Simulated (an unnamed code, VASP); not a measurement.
## Two plane-wave programs on GaSb

```
CELL_PARAMETERS angstrom
4.34917 0.00000 0.00000
-2.17458 3.76649 0.00000
0.00000 0.00000 18.91029
ATOMIC_POSITIONS crystal
Ga 0.33333 0.66667 0.27525
Ga 0.44444 0.11111 0.54258
Sb 0.66667 0.33333 0.23797
Sb 0.77778 0.77778 0.50529
```

Alike in both runs: task single point; functional PBE; dispersion D3(BJ); k mesh 6 × 6 × 1; occupations gaussian, width 0.05 eV; no spin polarisation.

```csv
,VASP,unnamed code
version,VASP 6.6.1,unnamed code
potentials or method,"VASP PAW PBE potentials, release 64 (Ga_d, Sb)","scalar-relativistic, plane waves, PAW"
plane-wave cutoff (eV),400,420
valence electrons in the cell,36,56
```

```csv
,VASP,unnamed code,unnamed code less VASP
gap on the k mesh at the Fermi level (eV),0.43,0.45,+0.019
least direct gap on the mesh (eV),0.43,0.45,+0.019
rms of the force components (eV/Å),0.046,0.041,-0.0050
```

VASP's potentials hold 36 valence electrons a cell and the unnamed code's 56, so a difference there can come from the potentials and not from the codes.

Neither program's run includes spin-orbit coupling.

Cost of the runs:

- unnamed code: 22 s of wall time on 1 thread of an Arm Neoverse V2, started by `dft run input.yaml --threads 1 --pin off --max-ram 3072MiB --backend cpu --events-out ev --progress --plain --runs-dir out`.

Each run was timed once on a shared host, so it is rough. A run may also have computed things that aren't shown. The unnamed code was a development build.
